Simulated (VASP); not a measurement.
## C: elastic constants with PBE

C:

```
CELL_PARAMETERS angstrom
0.00000 1.78579 1.78579
1.78579 0.00000 1.78579
1.78579 1.78579 0.00000
ATOMIC_POSITIONS crystal
C 0.00000 0.00000 0.00000
C 0.25000 0.25000 0.25000
```

| Quantity | Value |
| --- | --- |
| Program | VASP 6.6.1 |
| Task | elastic constants |
| Functional | PBE |
| Potentials or basis | VASP PAW PBE potentials, release 64 (C) |
| Cutoff | 600 eV |
| k mesh | 12 × 12 × 12 |
| Occupations | gaussian, width 0.01 eV |
| Spin | no spin polarisation |
| Dipole correction | no |
| Ions in elastic constants | relaxed |
| Further INCAR settings | ALGO = Normal; EDIFF = 1e-08; NBANDS = 11; IBRION = 6; POTIM = 0.015; NSW = 1; ISIF = 3 |

```
Elastic constants C11, C12, C44 : 1049, 124, 559 GPa
Voigt bulk modulus              : 433 GPa
Highest phonon frequency at Γ   : 1293 cm⁻¹
```

Phonon frequencies in cm⁻¹ (negative: imaginary):
| q point | frequencies |
| --- | --- |
| (0.000, 0.000, 0.000) | 0 0 0 1293 1293 1293 |

Elastic tensor in Voigt notation (GPa, in the Cartesian axes of the cell as first typed):
```
1049  124  124    0    0    0
 124 1049  124    0    0    0
 124  124 1049    0    0    0
   0    0    0  559    0    0
   0    0    0    0  559    0
   0    0    0    0    0  559
```

Clamped-ion elastic tensor (GPa):
```
1049  124  124    0    0    0
 124 1049  124    0    0    0
 124  124 1049    0    0    0
   0    0    0  563    0    0
   0    0    0    0  563    0
   0    0    0    0    0  563
```

It took 5.4 min on 1 thread of Intel(R) Xeon(R) Processor (Emerald Rapids), on a shared host, peak memory 0.22 GiB.
